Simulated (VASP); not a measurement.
# CoSi2 (Amm2) in VASP: single point with PBEsol

Aim: the single point of CoSi2 with PBEsol.

Program: VASP 6.6.1. These are calculated values, not measurements. Logs are shortened: lines on timing, memory, paths and dates and some standing lists are left out, and cuts for length are marked.

## Step 1: The cell of the first run

The structure is orthorhombic, space group Amm2 (No. 38). Conventional cell: a = 5.313 Å, b = 7.513 Å, c = 7.513 Å, α = 90.00°, β = 90.00°, γ = 90.00°. Co (site symmetry mm2) has 8 Si at 2.10 to 2.51 Å within 2.8 Å. Co (site symmetry mm2) has 8 Si at 2.30 Å within 3.0 Å. Co (site symmetry m) has 8 Si at 2.30 Å within 3.0 Å. Si (site symmetry m) has 4 Co at 2.30 to 2.51 Å and 6 Si at 2.66 Å within 3.0 Å. Within 2.8 Å of Si (site symmetry m) lie 4 Co at 2.10 to 2.30 Å and 6 Si at 2.66 Å. Si (site symmetry 1) has 4 Co at 2.30 to 2.31 Å and 6 Si at 2.66 Å within 3.0 Å.

## Step 2: Single point, PBEsol (atom 1 (Co) moved +0.250 Å towards its neighbour atom 2 (Co) at 3.757 Å)

File INCAR:

```
ALGO     = Fast           # electronic algorithm
EDIFF    = 1E-7           # SCF threshold, eV
ENCUT    = 520            # plane-wave cutoff, eV
GGA      = PS             # functional
ISIF     = 2              # what is computed and relaxed
ISMEAR   = 0              # smearing method
LASPH    = True           # aspherical terms in the spheres
LCHARG   = True           # write CHGCAR
LELF     = True           # ELF
LREAL    = False          # projectors in reciprocal space
LVHAR    = True         
LWAVE    = False          # write WAVECAR
NBANDS   = 46             # bands
NELM     = 80             # most SCF steps
PREC     = Accurate       # precision mode
SIGMA    = 0.15           # smearing width, eV
```

File KPOINTS:

```
k-points
0
Gamma
  10 10 10
```

File POSCAR:

```
CoSi2
1.0
    5.3125079440      0.0000000000      0.0000000000
    0.0000000000     -5.3125079440      0.0000000000
    0.0000000000      0.0000000000     -5.3125079440
Co Si
4 8
Direct
   -0.0332755635     -0.0332755635      0.0000000000
    0.5000000000      0.5000000000      0.0000000000
    0.5000000000      0.0000000000      0.5000000000
    0.0000000000      0.5000000000      0.5000000000
    0.2500000000      0.2500000000      0.2500000000
    0.7500000000      0.7500000000      0.2500000000
    0.7500000000      0.2500000000      0.7500000000
    0.2500000000      0.7500000000      0.7500000000
    0.7500000000      0.7500000000      0.7500000000
    0.2500000000      0.2500000000      0.7500000000
    0.2500000000      0.7500000000      0.2500000000
    0.7500000000      0.2500000000      0.2500000000
```

Potentials or basis: VASP PAW PBE potentials, release 64 (Co, Si).

Run with:

```console
cat potpaw_PBE.64/Co/POTCAR potpaw_PBE.64/Si/POTCAR > POTCAR
mpirun -np 1 vasp_std > vasp.out
```

OUTCAR:

```text
EDIFF = 1E-7
   ENCUT = 520
   GGA = PS
   ISIF = 2
   ISMEAR = 0
   LASPH = True
   LREAL = False
   NELM = 80
   PREC = Accurate

 ion  position               nearest neighbor table
   1  0.967  0.967  0.000-   6 2.10   9 2.10   8 2.31   7 2.31  11 2.31  12 2.31   5 2.51  10 2.51

   2  0.500  0.500  0.000-   5 2.30   6 2.30   7 2.30   8 2.30   9 2.30  10 2.30  11 2.30  12 2.30

   3  0.500  0.000  0.500-   5 2.30   6 2.30   7 2.30   8 2.30   9 2.30  10 2.30  11 2.30  12 2.30
[... 5 lines left out ...]
   6  0.750  0.750  0.250-   1 2.10   2 2.30   3 2.30   4 2.30   9 2.66  11 2.66  12 2.66   9 2.66
                            12 2.66  11 2.66
   7  0.750  0.250  0.750-   2 2.30   3 2.30   4 2.30   1 2.31   9 2.66  10 2.66  12 2.66  12 2.66
                             9 2.66  10 2.66
   8  0.250  0.750  0.750-   2 2.30   3 2.30   4 2.30   1 2.31   9 2.66  10 2.66  11 2.66  11 2.66
                            10 2.66   9 2.66
   9  0.750  0.750  0.750-   1 2.10   2 2.30   3 2.30   4 2.30   6 2.66   7 2.66   8 2.66   6 2.66
                             7 2.66   8 2.66
  10  0.250  0.250  0.750-   2 2.30   3 2.30   4 2.30   1 2.51   5 2.66   7 2.66   8 2.66   5 2.66
                             8 2.66   7 2.66
  11  0.250  0.750  0.250-   2 2.30   3 2.30   4 2.30   1 2.31   5 2.66   6 2.66   8 2.66   8 2.66
                             5 2.66   6 2.66
  12  0.750  0.250  0.250-   2 2.30   3 2.30   4 2.30   1 2.31   5 2.66   6 2.66   7 2.66   7 2.66
                             6 2.66   5 2.66

  LATTYP: Found a simple cubic cell.
 ALAT       =     5.3125079440

  Lattice vectors:

 A1 = (   5.3125079440,   0.0000000000,   0.0000000000)
 A2 = (   0.0000000000,  -5.3125079440,   0.0000000000)
 A3 = (   0.0000000000,   0.0000000000,  -5.3125079440)

Analysis of symmetry for initial positions (statically):
=====================================================================
 Subroutine PRICEL returns:
 Original cell was already a primitive cell.

 Routine SETGRP: Setting up the symmetry group for a
 simple cubic supercell.

 Subroutine GETGRP returns: Found  4 space group operations
 (whereof  4 operations were pure point group operations)
 out of a pool of 48 trial point group operations.

The static configuration has the point symmetry C_2v.

Analysis of symmetry for dynamics (positions and initial velocities):
=====================================================================
 Subroutine PRICEL returns:
 Original cell was already a primitive cell.

 Routine SETGRP: Setting up the symmetry group for a
 simple cubic supercell.

 Subroutine GETGRP returns: Found  4 space group operations
 (whereof  4 operations were pure point group operations)
 out of a pool of 48 trial point group operations.

The dynamic configuration has the point symmetry C_2v.

 Subroutine INISYM returns: Found  4 space group operations
 (whereof  4 operations are pure point group operations),
 and found     1 'primitive' translations

----------------------------------------------------------------------------------------

                                     Primitive cell

  volume of cell :     149.9335

  direct lattice vectors                    reciprocal lattice vectors
     5.312507944  0.000000000  0.000000000     0.188235013  0.000000000  0.000000000
     0.000000000 -5.312507944  0.000000000     0.000000000 -0.188235013  0.000000000
     0.000000000  0.000000000 -5.312507944     0.000000000  0.000000000 -0.188235013

  length of vectors
     5.312507944  5.312507944  5.312507944     0.188235013  0.188235013  0.188235013

  position of ions in fractional coordinates (direct lattice)
     0.966724437  0.966724437  0.000000000
     0.500000000  0.500000000  0.000000000
     0.500000000  0.000000000  0.500000000
     0.000000000  0.500000000  0.500000000
     0.250000000  0.250000000  0.250000000
     0.750000000  0.750000000  0.250000000
     0.750000000  0.250000000  0.750000000
     0.250000000  0.750000000  0.750000000
     0.750000000  0.750000000  0.750000000
     0.250000000  0.250000000  0.750000000
     0.250000000  0.750000000  0.250000000
     0.750000000  0.250000000  0.250000000

  ion indices of the primitive-cell ions
   primitive index   ion index
                 1           1
                 2           2
                 3           3
                 4           4
                 5           5
                 6           6
                 7           7
                 8           8
                 9           9
                10          10
                11          11
                12          12

----------------------------------------------------------------------------------------

 KPOINTS: k-points

Automatic generation of k-mesh.
 Grid dimensions read from file:
 generate k-points for:   10   10   10

 Generating k-lattice:

  Cartesian coordinates                     Fractional coordinates (reciprocal lattice)
     0.018823501  0.000000000  0.000000000     0.100000000  0.000000000  0.000000000
     0.000000000 -0.018823501  0.000000000     0.000000000  0.100000000  0.000000000
     0.000000000  0.000000000 -0.018823501     0.000000000  0.000000000  0.100000000

  Length of vectors
     0.018823501  0.018823501  0.018823501

  Shift w.r.t. Gamma in fractional coordinates (k-lattice)
     0.000000000  0.000000000  0.000000000

 Subroutine IBZKPT returns following result:
 ===========================================

 Found    186 irreducible k-points:

 Following reciprocal coordinates:
            Coordinates               Weight
  0.000000  0.000000  0.000000      1.000000
  0.100000  0.000000  0.000000      4.000000
  0.000000  0.000000  0.100000      2.000000
  0.200000  0.000000  0.000000      4.000000
  0.000000  0.000000  0.200000      2.000000
  0.300000  0.000000  0.000000      4.000000
[... 16 lines left out ...]
  0.400000  0.100000  0.000000      4.000000
  0.000000  0.400000  0.100000      8.000000
 [... further k-points ...]
   k-points           NKPTS =    186   k-points in BZ     NKDIM =    186   number of bands    NBANDS=     46
   number of dos      NEDOS =    301   number of ions     NIONS =     12
   total plane-waves  NPLWV =  64000
   dimension x,y,z NGX =    40 NGY =   40 NGZ =   40
   dimension x,y,z NGXF=    80 NGYF=   80 NGZF=   80
   ions per type =               4   8
   NGX,Y,Z   is equivalent  to a cutoff of  12.52, 12.52, 12.52 a.u.
   NGXF,Y,Z  is equivalent  to a cutoff of  25.03, 25.03, 25.03 a.u.
 SYSTEM =  unknown system
   PREC   = accura    normal or accurate (medium, high low for compatibility)
   ISTART =      0    job   : 0-new  1-cont  2-samecut
   ICHARG =      2    charge: 1-file 2-atom 10-const
   ISPIN  =      1    spin polarized calculation?
   LNONCOLLINEAR =      F non collinear calculations
   LSORBIT =      F    spin-orbit coupling
   LASPH  =      T    aspherical Exc in radial PAW
   ENCUT  =  520.0 eV  38.22 Ry    6.18 a.u.   9.88  9.88  9.88*2*pi/ulx,y,z
   NELM   =     80;   NELMIN=  2; NELMDL= -5     # of ELM steps
   EDIFF  = 0.1E-06   stopping-criterion for ELM
   LREAL  =      F    real-space projection
   EDIFFG = 0.1E-05   stopping-criterion for IOM
   NSW    =      0    number of steps for IOM
   IBRION =     -1    ionic relax: 0-MD 1-quasi-New 2-CG
   NFREE  =      0    steps in history (QN), initial steepest desc. (CG)
   ISIF   =      2    stress and relaxation
   ISYM   =      2    0-nonsym 1-usesym 2-fastsym
   POTIM  = 0.5000    time-step for ionic-motion
   TEBEG  =    0.0;   TEEND  =   0.0 temperature during run
   PSTRESS=    0.0 pullay stress
   NELECT =      68.0000    total number of electrons
   NUPDOWN=      -1.0000    fix difference up-down
   EMIN   =  10.00;   EMAX   =-10.00  energy-range for DOS
   EFERMI =   0.00;   METHOD = LEGACY
   ISMEAR =     0;   SIGMA  =   0.15  broadening in eV -4-tet -1-fermi 0-gaus
   EFERMI_NEDOS =   21; number of points for ismear=-14 and -15
   IALGO  =     68    algorithm
   IMIX   =      4    mixing-type and parameters
     AMIX     =   0.40;   BMIX     =  1.00
     AMIX_MAG =   1.60;   BMIX_MAG =  1.00
  volume/ion in A,a.u.               =      12.49        84.32
  Fermi-wavevector in a.u.,A,eV,Ry     =   1.257800  2.376897 21.525240  1.582060
  Thomas-Fermi vector in A             =   2.391441
   LORBIT       =      0    0 simple, 1 ext, 2 COOP (PROOUT), +10 PAW based schemes
   GGA     = PS    functional components
   LHFCALC =     F    Hartree Fock is set to
   AEXX    =    0.0000 exact exchange contribution
   IVDW    =     0    specifies the selected vdW correction
   LEPSILON=     F    determine dielectric tensor
   LRPA    =     F    only Hartree local field effects (RPA)
 non-spin polarized calculation
 RMM-DIIS sequential band-by-band and
 Gauss-broadening in eV      SIGMA  =   0.15
  energy-cutoff  :      520.00
  volume of cell :      149.93
 maximum number of plane-waves:      4076
   NGX = 19   NGY = 19   NGZ = 19

 number of electron      67.9999979 magnetization

 Free energy of the ion-electron system (eV)
  ---------------------------------------------------
  ext. energy  EPLUGINS =         0.00000000
  ---------------------------------------------------
  free energy    TOTEN  =       -83.47195143 eV

  energy without entropy =      -83.42682971  energy(sigma->0) =      -83.44939057

 E-fermi :  10.3299     XC(G=0): -11.9653

 val. band max:       10.3264512811   @ k =   0.5000   0.5000   0.3000
 cond. band min:      10.3325909204   @ k =  -0.3000   0.4000   0.0000
 fundamental gap:      0.0061396394
 Fermi energy:        10.3298719587

 k-point     1 :       0.0000    0.0000    0.0000
  band No.  band energies     occupation
      1      -2.9781      2.00000
      2       1.2026      2.00000
      3       1.2089      2.00000
      4       1.2108      2.00000
      5       2.9594      2.00000
      6       2.9693      2.00000
[... 1165 lines left out ...]
     45      15.5009      0.00000
     46      15.6354      0.00000

 [... further k-points ...]

------------------------ aborting loop because EDIFF is reached ----------------------------------------

  FORCE on cell =-STRESS in cart. coord.  units (eV):
  Direction    XX          YY          ZZ          XY          YZ          ZX
  --------------------------------------------------------------------------------------
  -------------------------------------------------------------------------------------
  Total        1.3797673      1.3797673      1.8793667     -1.3621354      0.0000000      0.0000000
  in kB       14.7440791     14.7440791     20.0827566    -14.5556657      0.0000000      0.0000000
  external PRESSURE =      16.5236383 kB  Pullay stress =       0.0000000 kB

 VOLUME and BASIS-vectors are now :
 -----------------------------------------------------------------------------
  energy-cutoff  :      520.00
  volume of cell :      149.93
      direct lattice vectors                 reciprocal lattice vectors
     5.312507944  0.000000000  0.000000000     0.188235013  0.000000000  0.000000000
     0.000000000 -5.312507944  0.000000000     0.000000000 -0.188235013  0.000000000
     0.000000000  0.000000000 -5.312507944     0.000000000  0.000000000 -0.188235013

 POSITION                                       TOTAL-FORCE (eV/Angst)
 -----------------------------------------------------------------------------------
      5.13573     -5.13573      0.00000         2.823280     -2.823280     -0.000000
      2.65625     -2.65625      0.00000        -0.252464      0.252464     -0.000000
      2.65625      0.00000     -2.65625        -0.266721     -0.166588     -0.000000
      0.00000     -2.65625     -2.65625         0.166588      0.266721     -0.000000
      1.32813     -1.32813     -1.32813        -0.265493      0.265493      0.195040
      3.98438     -3.98438     -1.32813        -0.862807      0.862807     -0.974860
      3.98438     -1.32813     -3.98438        -0.044659      0.062382     -0.008703
      1.32813     -3.98438     -3.98438        -0.062382      0.044659     -0.008703
      3.98438     -3.98438     -3.98438        -0.862807      0.862807      0.974860
      1.32813     -1.32813     -3.98438        -0.265493      0.265493     -0.195040
      1.32813     -3.98438     -1.32813        -0.062382      0.044659      0.008703
      3.98438     -1.32813     -1.32813        -0.044659      0.062382      0.008703
 -----------------------------------------------------------------------------------
    total drift:                                0.000063     -0.000063     -0.000005

  FREE ENERGIE OF THE ION-ELECTRON SYSTEM (eV)
  ---------------------------------------------------
  free  energy   TOTEN  =       -83.4719514331 eV

  energy  without entropy=      -83.4268297052  energy(sigma->0) =      -83.44939057
```

Run time: 58 min. Hardware: 1 thread of Oxide Virtual Turin-like, shared host; peak memory 0.9 GiB.

What came out:

```yaml
Free_energy: -83.4720 eV
Pressure: 1.7 GPa
Largest_force: 3.993 eV/Å
Band_gap_on_the_k_mesh: zero (bands 34 and 35 overlap by 1.49 eV)
```

Forces on the atoms (eV/Å):
```
Co   2.823 -2.823  0.000
Co  -0.252  0.252  0.000
Co  -0.267 -0.167  0.000
Co   0.167  0.267  0.000
Si  -0.265  0.265  0.195
Si  -0.863  0.863 -0.975
Si  -0.045  0.062 -0.009
Si  -0.062  0.045 -0.009
Si  -0.863  0.863  0.975
Si  -0.265  0.265 -0.195
Si  -0.062  0.045  0.009
Si  -0.045  0.062  0.009
```

Caveat: the cell differs from its parent crystal (atom 1 (Co) moved +0.250 Å towards its neighbour atom 2 (Co) at 3.757 Å); the PAW data sets were made with another functional, which shifts forces and pressure a little; the run has no spin polarisation.
